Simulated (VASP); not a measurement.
Input of a VASP 6.6.1 run:

INCAR

```
  PREC = Accurate
  ENCUT = 600
  EDIFF = 1E-6
  ISMEAR = 0
  SIGMA = 0.2
  LREAL = False
  LASPH = True
  NELM = 120
  ALGO = Normal
  ISIF = 2
  LWAVE = False
  LCHARG = True
  GGA = PE
  LELF = True
  LVHAR = True
  NBANDS = 14
  GGA_COMPAT = False
```

File KPOINTS:

```
regular mesh
0
Gamma
  7 7 4
```

Contents of POSCAR:

```
BeS2
1.0
    3.3890692084      0.0000000029      0.0000000000
   -1.6945346067      2.9350200282      0.0000000000
    0.0000000000      0.0000000000      4.3059056489
Be S
1 2
Direct
    0.0000000000      0.0000000000      0.0000000000
    0.3333333333      0.6666666667      0.2631650472
    0.6666666667      0.3333333333      0.7368349528
```

Potentials or basis: VASP PAW PBE potentials, release 64 (Be, S).

Run with:

```sh
$ cat potpaw_PBE.64/Be/POTCAR potpaw_PBE.64/S/POTCAR > POTCAR
$ mpirun -np 1 vasp_std > vasp.out
```

Task: Predict the band gap on the k mesh.

Result: Zero (bands 7 and 8 overlap by 2.88 eV).

Task: What does it give for the largest force?

Result: 0.008 eV/Å.

Task: What does it give for the pressure?

Result: -0.2 GPa.

Stress tensor (GPa, compression positive):
```
-0.34  0.00  0.00
 0.00 -0.34  0.00
 0.00  0.00  0.00
```

Caveat: the k points lie up to 0.36 Å⁻¹ apart, too coarse for converged energies and pressures of a metal.

Run time: the PBE single point behind this (3 atoms in its input) took 14 s (wall time) on one MPI rank of Intel Xeon 8481C. The host was shared with other jobs.
